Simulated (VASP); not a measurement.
Write the native input for VASP 6.6.1 that does the following.

* Task: single point
* Functional: PBE
* Potentials or basis: VASP PAW PBE potentials, release 64 (Li_sv, Pr_3, N), 4f in core
* Cutoff: 750 eV
* k mesh: 12 × 12 × 4
* Occupations: gaussian, width 0.1 eV
* Spin: no spin polarisation
* Dipole correction: no
* Mended: yes
* Further INCAR settings: ALGO = Normal; EDIFF = 1e-06; NBANDS = 32

The structure of LiPr3N2 lies in POSCAR:

```
LiPr3N2
1.0
    3.8869050606      0.0000000000      0.0000000000
   -1.9434525303      3.3661585246      0.0000000000
    0.0000000000      0.0000000000     12.2901153949
Li Pr N
1 3 2
Direct
    0.3333333333      0.6666666667      0.7022607190
    0.0000000000      0.0000000000      0.2384145667
    0.6666666667      0.3333333333      0.4922117271
    0.3333333333      0.6666666667      0.9734484660
    0.0000000000      0.0000000000      0.0374000502
    0.6666666667      0.3333333333      0.3062644409
```

The cell was built from a structure type or drawn by symmetry, and may not be a known phase.

One way to write it, as run:

INCAR

```
PREC = Accurate ; ENCUT = 750
EDIFF = 1E-6 ; ISMEAR = 0
SIGMA = 0.1 ; LREAL = False
LASPH = True ; NELM = 200
ALGO = Normal ; ISIF = 2
LWAVE = False ; LCHARG = True
GGA = PE ; LELF = True
LVHAR = True ; NBANDS = 32
GGA_COMPAT = False ; LMAXMIX = 6
```

KPOINTS

```
Automatic mesh
0
Gamma
  12 12 4
```

Potentials or basis: VASP PAW PBE potentials, release 64 (Li_sv, Pr_3, N), 4f in core.

Launch:

```sh
$ cat potpaw_PBE.64/Li_sv/POTCAR potpaw_PBE.64/Pr_3/POTCAR potpaw_PBE.64/N/POTCAR > POTCAR
$ mpirun -np 1 vasp_std > vasp.out
```

Results of the run:

- Pressure: -0.1 GPa
- Largest force: 0.025 eV/Å
- Band gap on the k mesh: zero (bands 23 and 24 overlap by 0.17 eV)

Caveat: spin-orbit coupling is left out, which moves the levels of the heavy elements; the 4f electrons are frozen in the core, so they carry no moment and show no levels; the run has no spin polarisation.

It took 6.7 min on 1 thread of AMD EPYC 9R45 96-Core Processor (Zen 5), on a shared host, peak memory 0.71 GiB.
